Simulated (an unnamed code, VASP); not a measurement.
# Pd in VASP and in the unnamed code

```
CELL_PARAMETERS angstrom
2.74606 0.00000 0.00000
0.00000 2.74606 0.00000
0.00000 0.00000 3.86155
ATOMIC_POSITIONS crystal
Pd 0.00000 0.00000 0.00000
Pd 0.50000 0.50000 0.50000
```

Alike in both runs: functional PBEsol; k mesh 11 × 11 × 8; occupations fermi-dirac, width 0.05 eV; collinear spin.

The unnamed code relaxed the structure, and its values are those at the end. VASP's run is a single point on that final structure, the one shown.

|  | VASP | unnamed code |
| --- | --- | --- |
| version | VASP 6.6.1 | unnamed code |
| potentials or method | VASP PAW PBE potentials, release 64 (Pd) | plane waves (420 eV) with PAW, scalar-relativistic |
| plane-wave cutoff (eV) | 500 | 420 |
| valence electrons in the cell | 20 | 36 |

VASP gave:

* pressure (GPa): -0.3
* net moment per atom (μB): 0.00

Q: Which values does the unnamed code return?

A: Pressure (GPa): 0.0; net moment per atom (μB): 0.00.

VASP's potentials were made for PBE, not for PBEsol, and the unnamed code warns of the same on its side. With one functional, cell and mesh, what is left measures potentials, basis and numerics. VASP's potentials hold 20 valence electrons a cell and the unnamed code's 36, so a difference there can come from the potentials and not from the codes. The unnamed code's warnings: seeded moment not kept.
